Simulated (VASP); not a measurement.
# TiC (I4/mmm) in VASP: notebook

TiC is run at these levels: PBEsol; tasks: single point.

Program: VASP 6.6.1. These are calculated values, not measurements. Logs are shortened: lines on timing, memory, paths and dates and some standing lists are left out, and cuts for length are marked.

**1. The cell of the first run**

Symmetry: I4/mmm, No. 139, tetragonal system. The conventional cell has a = 3.054 Å, b = 3.054 Å, c = 4.362 Å, α = 90.00°, β = 90.00°, γ = 90.00°. Within 2.9 Å of Ti (site symmetry 4/mmm) lie 6 C at 2.16 to 2.18 Å. C (site symmetry 4/mmm) has 6 Ti at 2.16 to 2.18 Å within 2.9 Å.

**2. Single point, PBEsol**

INCAR

```
PREC = Accurate
ENCUT = 600
EDIFF = 1E-6
ISMEAR = 0
SIGMA = 0.15
LREAL = F
LASPH = T
NELM = 120
ALGO = Normal
ISIF = 2
LWAVE = F
LCHARG = F
GGA = PS
NBANDS = 15
GGA_COMPAT = F
```

KPOINTS

```
Automatic mesh
0
Gamma
  14 14 14
```

POSCAR

```
TiC
1.0
    0.0000000000      2.1593000000      2.1808930000
    2.1593000000      0.0000000000      2.1808930000
    2.1593000000      2.1593000000      0.0000000000
Ti C
1 1
Direct
    0.0000000000      0.0000000000      0.0000000000
    0.5000000000      0.5000000000      0.5000000000
```

Potentials or basis: VASP PAW PBE potentials, release 64 (Ti_sv, C).

The run is started by

```
$ cat potpaw_PBE.64/Ti_sv/POTCAR potpaw_PBE.64/C/POTCAR > POTCAR
$ mpirun -np 1 vasp_std > vasp.out
```

OUTCAR:

```text
PREC = Accurate
   ENCUT = 600
   EDIFF = 1E-6
   ISMEAR = 0
   LREAL = F
   LASPH = T
   NELM = 120
   ISIF = 2
   GGA = PS

 ion  position               nearest neighbor table
   1  0.000  0.000  0.000-   2 2.16   2 2.16   2 2.16   2 2.16   2 2.18   2 2.18
   2  0.500  0.500  0.500-   1 2.16   1 2.16   1 2.16   1 2.16   1 2.18   1 2.18

  LATTYP: Found a body centered tetragonal cell.
 ALAT       =     3.0537113452
 C/A-ratio  =     1.4283556980

  Lattice vectors:

 A1 = (  -2.1593000000,   0.0000000000,   2.1808930000)
 A2 = (   2.1593000000,   0.0000000000,   2.1808930000)
 A3 = (   0.0000000000,   2.1593000000,  -2.1808930000)

Analysis of symmetry for initial positions (statically):
=====================================================================
 Subroutine PRICEL returns:
 Original cell was already a primitive cell.

 Routine SETGRP: Setting up the symmetry group for a
 body centered tetragonal supercell.

 Subroutine GETGRP returns: Found 16 space group operations
 (whereof 16 operations were pure point group operations)
 out of a pool of 16 trial point group operations.

The static configuration has the point symmetry D_4h.

Analysis of symmetry for dynamics (positions and initial velocities):
=====================================================================
 Subroutine PRICEL returns:
 Original cell was already a primitive cell.

 Routine SETGRP: Setting up the symmetry group for a
 body centered tetragonal supercell.

 Subroutine GETGRP returns: Found 16 space group operations
 (whereof 16 operations were pure point group operations)
 out of a pool of 16 trial point group operations.

The dynamic configuration has the point symmetry D_4h.

 Subroutine INISYM returns: Found 16 space group operations
 (whereof 16 operations are pure point group operations),
 and found     1 'primitive' translations

----------------------------------------------------------------------------------------

                                     Primitive cell

  volume of cell :      20.3372

  direct lattice vectors                    reciprocal lattice vectors
     0.000000000  2.159300000  2.180893000    -0.231556523  0.231556523  0.229263884
     2.159300000  0.000000000  2.180893000     0.231556523 -0.231556523  0.229263884
     2.159300000  2.159300000  0.000000000     0.231556523  0.231556523 -0.229263884

  length of vectors
     3.069017883  3.069017883  3.053711345     0.399748390  0.399748390  0.399748390

  position of ions in fractional coordinates (direct lattice)
     0.000000000  0.000000000  0.000000000
     0.500000000  0.500000000  0.500000000

  ion indices of the primitive-cell ions
   primitive index   ion index
                 1           1
                 2           2

----------------------------------------------------------------------------------------

 KPOINTS: Automatic mesh

Automatic generation of k-mesh.
 Grid dimensions read from file:
 generate k-points for:   14   14   14

 Generating k-lattice:

  Cartesian coordinates                     Fractional coordinates (reciprocal lattice)
    -0.016539752  0.016539752  0.016375992     0.071428571  0.000000000  0.000000000
     0.016539752 -0.016539752  0.016375992     0.000000000  0.071428571  0.000000000
     0.016539752  0.016539752 -0.016375992    -0.000000000 -0.000000000  0.071428571

  Length of vectors
     0.028553456  0.028553456  0.028553456

  Shift w.r.t. Gamma in fractional coordinates (k-lattice)
     0.000000000  0.000000000  0.000000000

 Subroutine IBZKPT returns following result:
 ===========================================

 Found    244 irreducible k-points:

 Following reciprocal coordinates:
            Coordinates               Weight
  0.000000  0.000000  0.000000      1.000000
  0.071429 -0.000000  0.000000      8.000000
  0.142857 -0.000000  0.000000      8.000000
  0.214286 -0.000000  0.000000      8.000000
  0.285714 -0.000000  0.000000      8.000000
  0.357143 -0.000000  0.000000      8.000000
[... 16 lines left out ...]
  0.214286  0.142857  0.000000      8.000000
  0.285714  0.142857  0.000000      8.000000
 [... further k-points ...]
   k-points           NKPTS =    244   k-points in BZ     NKDIM =    244   number of bands    NBANDS=     15
   number of dos      NEDOS =    301   number of ions     NIONS =      2
   total plane-waves  NPLWV =  18816
   dimension x,y,z NGX =    28 NGY =   28 NGZ =   24
   dimension x,y,z NGXF=    56 NGYF=   56 NGZF=   48
   ions per type =               1   1
   NGX,Y,Z   is equivalent  to a cutoff of  15.17, 15.17, 13.07 a.u.
   NGXF,Y,Z  is equivalent  to a cutoff of  30.33, 30.33, 26.13 a.u.
 SYSTEM =  unknown system
   PREC   = accura    normal or accurate (medium, high low for compatibility)
   ISTART =      0    job   : 0-new  1-cont  2-samecut
   ICHARG =      2    charge: 1-file 2-atom 10-const
   ISPIN  =      1    spin polarized calculation?
   LNONCOLLINEAR =      F non collinear calculations
   LSORBIT =      F    spin-orbit coupling
   LASPH  =      T    aspherical Exc in radial PAW
   ENCUT  =  600.0 eV  44.10 Ry    6.64 a.u.   6.13  6.13  6.10*2*pi/ulx,y,z
   NELM   =    120;   NELMIN=  2; NELMDL= -5     # of ELM steps
   EDIFF  = 0.1E-05   stopping-criterion for ELM
   LREAL  =      F    real-space projection
   EDIFFG = 0.1E-04   stopping-criterion for IOM
   NSW    =      0    number of steps for IOM
   IBRION =     -1    ionic relax: 0-MD 1-quasi-New 2-CG
   NFREE  =      0    steps in history (QN), initial steepest desc. (CG)
   ISIF   =      2    stress and relaxation
   ISYM   =      2    0-nonsym 1-usesym 2-fastsym
   POTIM  = 0.5000    time-step for ionic-motion
   TEBEG  =    0.0;   TEEND  =   0.0 temperature during run
   PSTRESS=    0.0 pullay stress
   NELECT =      16.0000    total number of electrons
   NUPDOWN=      -1.0000    fix difference up-down
   EMIN   =  10.00;   EMAX   =-10.00  energy-range for DOS
   EFERMI =   0.00;   METHOD = LEGACY
   ISMEAR =     0;   SIGMA  =   0.15  broadening in eV -4-tet -1-fermi 0-gaus
   EFERMI_NEDOS =   21; number of points for ismear=-14 and -15
   IALGO  =     38    algorithm
   IMIX   =      4    mixing-type and parameters
     AMIX     =   0.40;   BMIX     =  1.00
     AMIX_MAG =   1.60;   BMIX_MAG =  1.00
  volume/ion in A,a.u.               =      10.17        68.62
  Fermi-wavevector in a.u.,A,eV,Ry     =   1.511302  2.855948 31.076184  2.284035
  Thomas-Fermi vector in A             =   2.621378
   LORBIT       =      0    0 simple, 1 ext, 2 COOP (PROOUT), +10 PAW based schemes
   GGA     = PS    functional components
   LHFCALC =     F    Hartree Fock is set to
   AEXX    =    0.0000 exact exchange contribution
   IVDW    =     0    specifies the selected vdW correction
   LEPSILON=     F    determine dielectric tensor
   LRPA    =     F    only Hartree local field effects (RPA)
 non-spin polarized calculation
 Gauss-broadening in eV      SIGMA  =   0.15
  energy-cutoff  :      600.00
  volume of cell :       20.34
 maximum number of plane-waves:       692
 NGX is ok and might be reduce to    28

 number of electron      16.0000002 magnetization

 Free energy of the ion-electron system (eV)
  ---------------------------------------------------
  ext. energy  EPLUGINS =         0.00000000
  ---------------------------------------------------
  free energy    TOTEN  =       -19.79134261 eV

  energy without entropy =      -19.78777216  energy(sigma->0) =      -19.78955739

 E-fermi :   9.2755     XC(G=0): -12.8542

 val. band max:        9.2592376384   @ k =   0.3571   0.0000   0.2857
 cond. band min:       9.3113147314   @ k =   0.4286   0.0000   0.3571
 fundamental gap:      0.0520770930
 Fermi energy:         9.2755034188

 k-point     1 :       0.0000    0.0000    0.0000
  band No.  band energies     occupation
      1     -47.0429      2.00000
      2     -23.1800      2.00000
      3     -23.1660      2.00000
      4     -23.1660      2.00000
      5      -3.0734      2.00000
      6       9.9039      0.00000
      7       9.9776      0.00000
      8       9.9776      0.00000
      9      10.9669      0.00000
     10      10.9734      0.00000
     11      11.0039      0.00000
     12      11.0039      0.00000
     13      11.0505      0.00000
     14      19.7523      0.00000
     15      23.2121      0.00000

 k-point     2 :       0.0714   -0.0000    0.0000
  band No.  band energies     occupation
      1     -47.0393      2.00000
      2     -23.1986      2.00000
      3     -23.1760      2.00000
      4     -23.1682      2.00000
      5      -2.9575      2.00000
      6       9.4086      0.20965
      7       9.6468      0.00046
      8       9.7016      0.00006
      9      10.2784      0.00000
     10      10.3051      0.00000
     11      11.2680      0.00000
     12      12.1273      0.00000
     13      12.1940      0.00000
     14      19.9582      0.00000
     15      23.2640      0.00000

 k-point     3 :       0.1429   -0.0000    0.0000
  band No.  band energies     occupation
      1     -47.0290      2.00000
      2     -23.2692      2.00000
      3     -23.1850      2.00000
      4     -23.1745      2.00000
      5      -2.6186      2.00000
      6       8.3628      2.00000
      7       8.7620      2.00000
      8       8.8040      1.99999
      9      10.4374      0.00000
     10      10.4599      0.00000
     11      11.6244      0.00000
     12      13.3421      0.00000
     13      13.4229      0.00000
     14      20.4154      0.00000
     15      23.2866      0.00000
[... 343 lines left out ...]
 k-point    23 :       0.2143    0.1429    0.0000
  band No.  band energies     occupation
      1     -47.0137      2.00000
      2     -23.3325      2.00000
      3     -23.2120      2.00000
      4     -23.2098      2.00000
      5      -2.1516      2.00000
      6       6.8654      2.00000
      7       8.4915      2.00000
      8       8.8498      1.99994
      9       9.6826      0.00012
     10      11.2937      0.00000
     11      12.4682      0.00000
     12      12.9020      0.00000
     13      14.8095      0.00000
     14      21.2958      0.00000
     15      23.5288      0.00000

 k-point    24 :       0.2857    0.1429    0.0000
  band No.  band energies     occupation
      1     -46.9993      2.00000
      2     -23.4214      2.00000
      3     -23.2253      2.00000
      4     -23.2243      2.00000
      5      -1.6369      2.00000
      6       6.1306      2.00000
      7       7.6518      2.00000
      8       8.2242      2.00000
      9      10.1082      0.00000
     10      11.5827      0.00000
     11      12.6585      0.00000
     12      13.8283      0.00000
     13      15.6619      0.00000
     14      21.3432      0.00000
     15      23.5452      0.00000

 [... further k-points ...]
[... 5 lines left out ...]
  --------------------------------------------------------------------------------------
  -------------------------------------------------------------------------------------
  Total       -0.7051502     -0.7051502     -1.1747542      0.0000000      0.0000000      0.0000000
  in kB      -55.5522783    -55.5522783    -92.5480498      0.0000000      0.0000000      0.0000000
  external PRESSURE =     -67.8842021 kB  Pullay stress =       0.0000000 kB

 VOLUME and BASIS-vectors are now :
 -----------------------------------------------------------------------------
  energy-cutoff  :      600.00
  volume of cell :       20.34
      direct lattice vectors                 reciprocal lattice vectors
     0.000000000  2.159300000  2.180893000    -0.231556523  0.231556523  0.229263884
     2.159300000  0.000000000  2.180893000     0.231556523 -0.231556523  0.229263884
     2.159300000  2.159300000  0.000000000     0.231556523  0.231556523 -0.229263884

 POSITION                                       TOTAL-FORCE (eV/Angst)
 -----------------------------------------------------------------------------------
      0.00000      0.00000      0.00000         0.000000      0.000000      0.000000
      2.15930      2.15930      2.18089        -0.000000     -0.000000     -0.000000
 -----------------------------------------------------------------------------------
    total drift:                               -0.000000      0.000000      0.000000

  FREE ENERGIE OF THE ION-ELECTRON SYSTEM (eV)
  ---------------------------------------------------
  free  energy   TOTEN  =       -19.7913426145 eV

  energy  without entropy=      -19.7877721649  energy(sigma->0) =      -19.78955739
```

Run time: 1.7 min. Hardware: 1 thread of Intel Xeon 8481C, shared host; peak memory 0.23 GiB.

Results:

```yaml
Free_energy: -19.7913 eV
Pressure: -6.8 GPa
Band_gap_on_the_k_mesh: zero (bands 8 and 9 overlap by 1.12 eV)
```

Stress tensor (GPa, compression positive):
```
-5.56  0.00  0.00
 0.00 -5.56  0.00
 0.00  0.00 -9.25
```

Caveat: the cell stands under tension; the PAW data sets were made with another functional, which shifts forces and pressure a little.

**3. Single point, PBEsol**

This run uses another cell than the first one, of 10.27 Å³/atom.

INCAR

```
SYSTEM = TiC
ALGO = Normal
EDIFF = 1E-6
ENCUT = 600
GGA = PS
GGA_COMPAT = .False.
ISIF = 2
ISMEAR = 0
LASPH = .True.
LCHARG = .False.
LREAL = .False.
LWAVE = .False.
NBANDS = 15
NELM = 120
PREC = Accurate
SIGMA = 0.15
```

KPOINTS

```
k-points
0
Gamma
  14 14 14
  0 0 0
```

POSCAR

```
TiC
1.0
    0.0000000000      2.1593000000      2.2024860000
    2.1593000000      0.0000000000      2.2024860000
    2.1593000000      2.1593000000      0.0000000000
Ti C
1 1
Direct
    0.0000000000      0.0000000000      0.0000000000
    0.5000000000      0.5000000000      0.5000000000
```

Potentials or basis: VASP PAW PBE potentials, release 64 (Ti_sv, C).

The run is started by

```
$ cat potpaw_PBE.64/Ti_sv/POTCAR potpaw_PBE.64/C/POTCAR > POTCAR
$ mpirun -np 1 vasp_std > vasp.out
```

OUTCAR:

```text
SYSTEM = TiC
   EDIFF = 1E-6
   ENCUT = 600
   GGA = PS
   ISIF = 2
   ISMEAR = 0
   LASPH = .True.
   LREAL = .False.
   NELM = 120
   PREC = Accurate

 ion  position               nearest neighbor table
   1  0.000  0.000  0.000-   2 2.16   2 2.16   2 2.16   2 2.16   2 2.20   2 2.20
   2  0.500  0.500  0.500-   1 2.16   1 2.16   1 2.16   1 2.16   1 2.20   1 2.20

  LATTYP: Found a body centered tetragonal cell.
 ALAT       =     3.0537113452
 C/A-ratio  =     1.4424978336

  Lattice vectors:

 A1 = (  -2.1593000000,   0.0000000000,   2.2024860000)
 A2 = (   2.1593000000,   0.0000000000,   2.2024860000)
 A3 = (   0.0000000000,   2.1593000000,  -2.2024860000)

Analysis of symmetry for initial positions (statically):
=====================================================================
 Subroutine PRICEL returns:
 Original cell was already a primitive cell.

 Routine SETGRP: Setting up the symmetry group for a
 body centered tetragonal supercell.

 Subroutine GETGRP returns: Found 16 space group operations
 (whereof 16 operations were pure point group operations)
 out of a pool of 16 trial point group operations.

The static configuration has the point symmetry D_4h.

Analysis of symmetry for dynamics (positions and initial velocities):
[... 169 lines left out ...]
      1     -47.1855      2.00000
      2     -23.3379      2.00000
      3     -23.3086      2.00000
      4     -23.3086      2.00000
      5      -3.1429      2.00000
      6       9.7392      0.00000
      7       9.8839      0.00000
      8       9.8839      0.00000
      9      10.7945      0.00000
     10      10.8171      0.00000
     11      10.8875      0.00000
     12      10.8875      0.00000
     13      10.9510      0.00000
     14      19.5003      0.00000
[... 401 lines left out ...]
      2     -23.5632      2.00000
      3     -23.3704      2.00000
      4     -23.3637      2.00000
      5      -1.7436      2.00000
      6       6.0458      2.00000
      7       7.5705      2.00000
      8       8.1600      2.00000
      9      10.0057      0.00000
     10      11.4386      0.00000
     11      12.4655      0.00000
     12      13.6652      0.00000
     13      15.4408      0.00000
     14      21.0846      0.00000
     15      23.3626      0.00000

 [... further k-points ...]
[... 5 lines left out ...]
  --------------------------------------------------------------------------------------
  -------------------------------------------------------------------------------------
  Total       -0.8530463     -0.8530463     -1.7410383      0.0000000      0.0000000      0.0000000
  in kB      -66.5447884    -66.5447884   -135.8156369      0.0000000      0.0000000      0.0000000
  external PRESSURE =     -89.6350712 kB  Pullay stress =       0.0000000 kB

 VOLUME and BASIS-vectors are now :
 -----------------------------------------------------------------------------
  energy-cutoff  :      600.00
  volume of cell :       20.54
      direct lattice vectors                 reciprocal lattice vectors
     0.000000000  2.159300000  2.202486000    -0.231556523  0.231556523  0.227016199
     2.159300000  0.000000000  2.202486000     0.231556523 -0.231556523  0.227016199
     2.159300000  2.159300000  0.000000000     0.231556523  0.231556523 -0.227016199

 POSITION                                       TOTAL-FORCE (eV/Angst)
 -----------------------------------------------------------------------------------
      0.00000      0.00000      0.00000        -0.000000      0.000000     -0.000000
      2.15930      2.15930      2.20249         0.000000     -0.000000      0.000000
 -----------------------------------------------------------------------------------
    total drift:                               -0.000000      0.000000      0.000000

  FREE ENERGIE OF THE ION-ELECTRON SYSTEM (eV)
  ---------------------------------------------------
  free  energy   TOTEN  =       -19.7772353188 eV

  energy  without entropy=      -19.7737302934  energy(sigma->0) =      -19.77548281
```

OSZICAR:

```text
N       E                     dE             d eps       ncg     rms          rms(c)
DAV:   1     0.125431242543E+03    0.12543E+03   -0.87393E+03  7320   0.141E+03
DAV:   2    -0.169380489143E+02   -0.14237E+03   -0.13361E+03  7796   0.356E+02
DAV:   3    -0.249434225891E+02   -0.80054E+01   -0.78632E+01  9589   0.811E+01
DAV:   4    -0.252253438676E+02   -0.28192E+00   -0.28159E+00  9138   0.139E+01
DAV:   5    -0.252319008996E+02   -0.65570E-02   -0.65560E-02  9686   0.187E+00    0.182E+01
DAV:   6    -0.204013817642E+02    0.48305E+01   -0.11313E+01 10427   0.559E+01    0.677E+00
DAV:   7    -0.198269925973E+02    0.57439E+00   -0.20182E+00  8657   0.201E+01    0.489E+00
DAV:   8    -0.197953016439E+02    0.31691E-01   -0.10833E-01  8490   0.357E+00    0.327E+00
DAV:   9    -0.197816964734E+02    0.13605E-01   -0.10315E-01  9442   0.431E+00    0.812E-01
DAV:  10    -0.197799454367E+02    0.17510E-02   -0.11893E-02  9900   0.145E+00    0.700E-01
DAV:  11    -0.197773782618E+02    0.25672E-02   -0.38466E-03  8503   0.875E-01    0.189E-01
DAV:  12    -0.197772519585E+02    0.12630E-03   -0.33122E-04  9385   0.215E-01    0.508E-02
DAV:  13    -0.197772353770E+02    0.16581E-04   -0.54168E-05  8440   0.625E-02    0.679E-03
DAV:  14    -0.197772353188E+02    0.58208E-07   -0.15011E-06  7764   0.121E-02
   1 F= -.19777235E+02 E0= -.19775483E+02  d E =-.350503E-02
```

Wall time 1.8 min (1 thread of Intel Xeon 8481C, shared host); peak memory 0.23 GiB.

What came out:

```yaml
Free_energy: -19.7772 eV
Pressure: -9.0 GPa
Band_gap_on_the_k_mesh: zero (bands 8 and 9 overlap by 1.17 eV)
```

Stress tensor (GPa, compression positive):
```
 -6.65   0.00   0.00
  0.00  -6.65   0.00
  0.00   0.00 -13.58
```

Caveat: the stress differs along the axes, from -14 to -7 GPa; the PAW data sets were made with another functional, which shifts forces and pressure a little.

(Continued in part 2 of 2.)

The gap in the log of VASP goes by the Fermi energy; the results here count the filled bands.